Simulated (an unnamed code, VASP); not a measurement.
# One calculation of Ru, two programs

File INCAR:

```
SYSTEM = Ru
AGGAC = 1.0
AGGAX = 1.0
ALDAC = 0.0
ALDAX = 1.0
ALGO = Normal
EDIFF = 1E-6
ENCUT = 520
GGA = B5
ISIF = 2
ISMEAR = -1
LASPH = .True.
LCHARG = .False.
LREAL = .False.
LWAVE = .False.
NBANDS = 21
NELM = 80
PREC = Accurate
SIGMA = 0.1
```

Contents of KPOINTS:

```
k-points
0
Gamma
  21 21 12
  0 0 0
```

File POSCAR:

```
Ru
1.0
    2.8402681062      0.0000000000      0.0000000000
   -1.4201340531      2.4597443335      0.0000000000
    0.0000000000      0.0000000000      4.4612668449
Ru
2
Direct
    0.3333333333      0.6666666667      0.2500000000
    0.6666666667      0.3333333333      0.7500000000
```

Input for the unnamed code:

```yaml
crystal:
  lattice:
    - [2.8402681055, 0.0, 0.0]
    - [-1.4201340527, 2.459744333, 0.0]
    - [0.0, 0.0, 4.4612668458]
  atoms:
    - { symbol: Ru, position: [0.3333333333, 0.6666666667, 0.25] }
    - { symbol: Ru, position: [0.6666666667, 0.3333333333, 0.75] }
hamiltonian:
  xc: blyp
  pseudopotentials:
    kind: paw
    paw:
      Ru: "pseudopotentials/Ru.paw"
basis:
  ecutwfc: 420
  fft_grid_basis: typed
kpoints:
  mp_grid: { grid: [21, 21, 12], shift: [0, 0, 0] }
magnetization:
  spin_polarized: false
scf:
  occupations: { method: fermi_dirac, width: 0.1 }
output:
  stress: true
```

Alike in both runs: task single point; functional BLYP; k mesh 21 × 21 × 12; occupations fermi-dirac, width 0.1 eV; no spin polarisation.

```csv
,VASP,unnamed code
version,VASP 6.6.1,unnamed code
potentials or method,"VASP PAW PBE potentials, release 64 (Ru_pv)","plane waves (420 eV) with PAW, scalar-relativistic"
plane-wave cutoff (eV),520,420
valence electrons in the cell,28,32
```

```csv
,VASP,unnamed code,unnamed code less VASP
pressure (GPa),-16.5,-17.0,-0.47
"traceless stress, the component that is largest in VASP (GPa)",-0.51,-0.55,-0.031
```

VASP's potentials were made for PBE, not for BLYP. With one functional, cell and mesh, what is left measures potentials, basis and numerics. VASP's potentials hold 28 valence electrons a cell and the unnamed code's 32, so a difference there can come from the potentials and not from the codes.
